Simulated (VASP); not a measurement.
# AlN: single point with PBE

Crystal: AlN.

```
CELL_PARAMETERS angstrom
3.12976 0.00000 0.00000
-1.56488 2.71045 0.00000
0.00000 0.00000 5.01740
ATOMIC_POSITIONS crystal
Al 0.66667 0.33333 0.49924
Al 0.33333 0.66667 0.99924
N 0.66667 0.33333 0.88076
N 0.33333 0.66667 0.38076
```

```yaml
Program: VASP 6.6.1
Task: single point
Functional: PBE
Potentials_or_basis: VASP PAW PBE potentials, release 64 (Al, N)
Cutoff: 520 eV
k_mesh: 10 × 10 × 6
Occupations: gaussian, width 0.01 eV
Spin: no spin polarisation
Dipole_correction: no
Further_INCAR_settings: ALGO = Normal; EDIFF = 1e-06; NBANDS = 16
```

The pressure is -0.2 GPa. The band gap on the k mesh is 4.05 eV.

Levels at points of the mesh, in eV from the valence-band top:
| k point | band 6 | band 7 | band 8 | band 9 | band 10 | band 11 |
| --- | --- | --- | --- | --- | --- | --- |
| (0.00, 0.00, 0.00) | -0.20 | -0.20 | 0.00 | 4.05 | 6.51 | 10.46 |
| (0.50, 0.00, 0.00) | -2.05 | -1.74 | -0.68 | 5.76 | 5.76 | 8.03 |
| (0.00, 0.00, 0.50) | -0.53 | -0.53 | -0.53 | 6.31 | 6.31 | 10.17 |
| (0.50, 0.00, 0.50) | -1.44 | -1.35 | -1.35 | 5.25 | 5.25 | 9.15 |

It took 60 s on 1 thread of AMD EPYC 7R43 64-Core Processor (Zen 3), on a shared host, peak memory 0.13 GiB.

A k mesh can miss the band edges.
